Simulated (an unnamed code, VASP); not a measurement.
# Pb in VASP and in the unnamed code

```
Pb
1.0
     2.68139   -4.54446    0.00000
     2.68139    4.54446    0.00000
     0.00000    0.00000    5.36992
Pb
4
Direct
  0.15250 0.84750 0.07850
  0.65250 0.34750 0.42150
  0.84750 0.15250 0.92150
  0.34750 0.65250 0.57850
```

Alike in both runs: task relaxation of cell and atoms; functional PBE; k mesh 4 × 4 × 4; occupations gaussian, width 0.1 eV; no spin polarisation.

```csv
,VASP,unnamed code
version,VASP 6.6.1,unnamed code
potentials or method,"VASP PAW PBE potentials, release 64 (Pb_d)","scalar-relativistic, plane waves, PAW"
plane-wave cutoff (eV),600,420
valence electrons in the cell,56,56
```

VASP gave:

* gap on the k mesh at the Fermi level, each at its own relaxed structure (eV): none
* relaxed volume (Å³/atom): 37.62
* relaxed length of the cell vector where the two differ most in proportion (Å): 5.505

Task: What did the unnamed code give for the same quantities?

Result: gap on the k mesh at the Fermi level, each at its own relaxed structure (eV): none; relaxed volume (Å³/atom): 37.76; relaxed length of the cell vector where the two differ most in proportion (Å): 5.582.

A gap of «none» marks a metal or a gap that the smearing closes.

Neither program's run includes spin-orbit coupling.
